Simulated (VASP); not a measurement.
# LaTe (Fm-3m) in VASP: a series of runs, part 3 of 3

VASP 6.6.1. Earlier steps stand in the parts before.

### Step 6. Electric field gradients, LDA (34.43 Å³/atom)

This run uses another cell than the first one, of 34.43 Å³/atom.

Input file INCAR:

```
  ALGO = Normal
  EDIFF = 1E-8
  ENCUT = 520
  GGA = CA
  ISIF = 2
  ISMEAR = -1
  LASPH = True
  LCHARG = False
  LEFG = True
  LREAL = False
  LWAVE = False
  NBANDS = 16
  NELM = 100
  PREC = Accurate
  SIGMA = 0.08
```

Input file KPOINTS:

```
k-points
0
Gamma
  10 10 10
```

Input file POSCAR:

```
LaTe
1.0
    0.0000000000      3.2532548457      3.2532548457
    3.2532548457      0.0000000000      3.2532548457
    3.2532548457      3.2532548457      0.0000000000
La Te
1 1
Direct
    0.0000000000      0.0000000000      0.0000000000
    0.5000000000      0.5000000000      0.5000000000
```

Potentials or basis: VASP PAW LDA potentials, release 64 (La, Te).

Launch:

```bash
$ cat potpaw_LDA.64/La/POTCAR potpaw_LDA.64/Te/POTCAR > POTCAR
$ mpirun -np 1 vasp_std > vasp.out
```

OUTCAR:

```text
EDIFF = 1E-8
   ENCUT = 520
   GGA = CA
   ISIF = 2
   ISMEAR = -1
   LASPH = True
   LREAL = False
   NELM = 100
   PREC = Accurate

 ion  position               nearest neighbor table
   1  0.000  0.000  0.000-   2 3.25   2 3.25   2 3.25   2 3.25   2 3.25   2 3.25
   2  0.500  0.500  0.500-   1 3.25   1 3.25   1 3.25   1 3.25   1 3.25   1 3.25

  LATTYP: Found a face centered cubic cell.
 ALAT       =     6.5065096914

  Lattice vectors:

 A1 = (   0.0000000000,   3.2532548457,   3.2532548457)
 A2 = (   3.2532548457,   0.0000000000,   3.2532548457)
 A3 = (   3.2532548457,   3.2532548457,   0.0000000000)

Analysis of symmetry for initial positions (statically):
=====================================================================
 Subroutine PRICEL returns:
 Original cell was already a primitive cell.

 Routine SETGRP: Setting up the symmetry group for a
 face centered cubic supercell.

 Subroutine GETGRP returns: Found 48 space group operations
 (whereof 48 operations were pure point group operations)
 out of a pool of 48 trial point group operations.

The static configuration has the point symmetry O_h .

Analysis of symmetry for dynamics (positions and initial velocities):
=====================================================================
 Subroutine PRICEL returns:
 Original cell was already a primitive cell.

 Routine SETGRP: Setting up the symmetry group for a
 face centered cubic supercell.

 Subroutine GETGRP returns: Found 48 space group operations
 (whereof 48 operations were pure point group operations)
 out of a pool of 48 trial point group operations.

The dynamic configuration has the point symmetry O_h .

 Subroutine INISYM returns: Found 48 space group operations
 (whereof 48 operations are pure point group operations),
 and found     1 'primitive' translations

----------------------------------------------------------------------------------------

                                     Primitive cell

  volume of cell :      68.8627

  direct lattice vectors                    reciprocal lattice vectors
     0.000000000  3.253254846  3.253254846    -0.153692232  0.153692232  0.153692232
     3.253254846  0.000000000  3.253254846     0.153692232 -0.153692232  0.153692232
     3.253254846  3.253254846  0.000000000     0.153692232  0.153692232 -0.153692232

  length of vectors
     4.600797125  4.600797125  4.600797125     0.266202755  0.266202755  0.266202755

  position of ions in fractional coordinates (direct lattice)
     0.000000000  0.000000000  0.000000000
     0.500000000  0.500000000  0.500000000

  ion indices of the primitive-cell ions
   primitive index   ion index
                 1           1
                 2           2

----------------------------------------------------------------------------------------

 KPOINTS: k-points

Automatic generation of k-mesh.
 Grid dimensions read from file:
 generate k-points for:   10   10   10
[... 71 lines left out ...]
   ISYM   =      2    0-nonsym 1-usesym 2-fastsym
   POTIM  = 0.5000    time-step for ionic-motion
   TEBEG  =    0.0;   TEEND  =   0.0 temperature during run
   PSTRESS=    0.0 pullay stress
   NELECT =      17.0000    total number of electrons
   NUPDOWN=      -1.0000    fix difference up-down
   EMIN   =  10.00;   EMAX   =-10.00  energy-range for DOS
   EFERMI =   0.00;   METHOD = LEGACY
   ISMEAR =    -1;   SIGMA  =   0.08  broadening in eV -4-tet -1-fermi 0-gaus
   EFERMI_NEDOS =   21; number of points for ismear=-14 and -15
   IALGO  =     38    algorithm
   IMIX   =      4    mixing-type and parameters
     AMIX     =   0.40;   BMIX     =  1.00
     AMIX_MAG =   1.60;   BMIX_MAG =  1.00
  volume/ion in A,a.u.               =      34.43       232.35
  Fermi-wavevector in a.u.,A,eV,Ry     =   1.026983  1.940716 14.349971  1.054693
  Thomas-Fermi vector in A             =   2.160904
   LORBIT       =      0    0 simple, 1 ext, 2 COOP (PROOUT), +10 PAW based schemes
   GGA     = CA    functional components
   LHFCALC =     F    Hartree Fock is set to
   AEXX    =    0.0000 exact exchange contribution
   IVDW    =     0    specifies the selected vdW correction
   LEPSILON=     F    determine dielectric tensor
   LRPA    =     F    only Hartree local field effects (RPA)
 non-spin polarized calculation
  energy-cutoff  :      520.00
  volume of cell :       68.86
 maximum number of plane-waves:      1875
 NGX is ok and might be reduce to    36

 number of electron      17.0000000 magnetization

 Free energy of the ion-electron system (eV)
  ---------------------------------------------------
  ext. energy  EPLUGINS =         0.00000000
  ---------------------------------------------------
  free energy    TOTEN  =       -12.57025666 eV

  energy without entropy =      -12.53619260  energy(sigma->0) =      -12.55322463

 E-fermi :   7.8505     XC(G=0):  -9.6190

 val. band max:        7.8501047920   @ k =   0.0000   0.0000   0.0000
 cond. band min:       7.8569419573   @ k =  -0.1000   0.1000   0.0000
 fundamental gap:      0.0068371652
 Fermi energy:         7.8504861494

 k-point     1 :       0.0000    0.0000    0.0000
  band No.  band energies     occupation
      1     -25.5328      2.00000
      2      -9.2301      2.00000
      3      -9.2301      2.00000
      4      -9.2301      2.00000
      5      -4.4040      2.00000
      6       5.5513      2.00000
[... 433 lines left out ...]
      3      -9.3173      2.00000
      4      -9.3076      2.00000
      5      -3.9252      2.00000
      6       3.6875      2.00000
[... 8 lines left out ...]
     15       9.1799      0.00000
     16       9.3166      0.00000

 [... further k-points ...]

------------------------ aborting loop because EDIFF is reached ----------------------------------------

  FORCE on cell =-STRESS in cart. coord.  units (eV):
  Direction    XX          YY          ZZ          XY          YZ          ZX
  --------------------------------------------------------------------------------------
  -------------------------------------------------------------------------------------
  Total       -1.7682758     -1.7682758     -1.7682758      0.0000000     -0.0000000      0.0000000
  in kB      -41.1411410    -41.1411410    -41.1411410      0.0000000     -0.0000000      0.0000000
  external PRESSURE =     -41.1411410 kB  Pullay stress =       0.0000000 kB

 VOLUME and BASIS-vectors are now :
 -----------------------------------------------------------------------------
  energy-cutoff  :      520.00
  volume of cell :       68.86
      direct lattice vectors                 reciprocal lattice vectors
     0.000000000  3.253254846  3.253254846    -0.153692232  0.153692232  0.153692232
     3.253254846  0.000000000  3.253254846     0.153692232 -0.153692232  0.153692232
     3.253254846  3.253254846  0.000000000     0.153692232  0.153692232 -0.153692232

 POSITION                                       TOTAL-FORCE (eV/Angst)
 -----------------------------------------------------------------------------------
      0.00000      0.00000      0.00000        -0.000000     -0.000000     -0.000000
      3.25325      3.25325      3.25325         0.000000      0.000000      0.000000
 -----------------------------------------------------------------------------------
    total drift:                                0.000000      0.000000      0.000000

  FREE ENERGIE OF THE ION-ELECTRON SYSTEM (eV)
  ---------------------------------------------------
  free  energy   TOTEN  =       -12.5702566603 eV

  energy  without entropy=      -12.5361926012  energy(sigma->0) =      -12.55322463

 Electric field gradients (V/A^2)
---------------------------------------------------------------------
 ion       V_xx      V_yy      V_zz      V_xy      V_xz      V_yz
---------------------------------------------------------------------
   1      -0.000    -0.000     0.000     0.000     0.000     0.000
   2      -0.000     0.000    -0.000    -0.000    -0.000    -0.000
---------------------------------------------------------------------

 Electric field gradients after diagonalization (V/A^2)
 (convention: |V_zz| > |V_xx| > |V_yy|)
----------------------------------------------------------------------
 ion       V_xx      V_yy      V_zz     asymmetry (V_yy - V_xx)/ V_zz
----------------------------------------------------------------------
   1      -0.000    -0.000     0.000       0.000
   2       0.000     0.000    -0.000       0.000
----------------------------------------------------------------------

           NMR quadrupolar parameters

 Cq : quadrupolar parameter    Cq=e*Q*V_zz/h
 eta: asymmetry parameters     (V_yy - V_xx)/ V_zz
 Q  : nuclear electric quadrupole moment in mb (millibarn)
----------------------------------------------------------------------
 ion       Cq(MHz)       eta       Q (mb)
----------------------------------------------------------------------
   1       0.000       0.000       1.000
   2      -0.000       0.000       1.000
----------------------------------------------------------------------
```

It took 65 s on 1 thread of Intel Xeon 8481C, shared host; peak memory 0.22 GiB.

What came out:

- Free energy: -12.5703 eV
- Pressure: -4.1 GPa
- Band gap on the k mesh: zero (an odd number of electrons rules out a gap without spin polarisation)
- Largest electric field gradient by atom: under 0.05 V/Å² on every atom

Caveat: the cell stands under tension; spin-orbit coupling is left out, which moves the levels of the heavy elements; an odd number of electrons without spin polarisation forces a metal; a magnetic or distorted state may lie lower.

### Step 7. Summary

| cell | gap on the mesh (eV) | pressure (GPa) |
| --- | --- | --- |
| a = 4.526 Å, angles 60.0°, 2 atoms | none | -1.6 |
| a = 4.556 Å, angles 60.0°, 2 atoms | none | -2.7 |
| a = 4.571 Å, angles 60.0°, 2 atoms | none | -3.2 |
| a = 4.601 Å, angles 60.0°, 2 atoms | none | -4.1 |

Alike in all rows: task electric field gradients; level LDA; potentials or basis VASP PAW LDA potentials, release 64 (La, Te); no spin polarisation; k mesh 10 × 10 × 10; cutoff (eV) 520; smearing fermi-dirac 0.08 eV.

Caveats: spin-orbit coupling is left out, which moves the levels of the heavy elements; an odd number of electrons without spin polarisation forces a metal; a magnetic or distorted state may lie lower; the cell stands under tension (at least some runs).

Absolute energies hang on the potentials; compare differences alone.
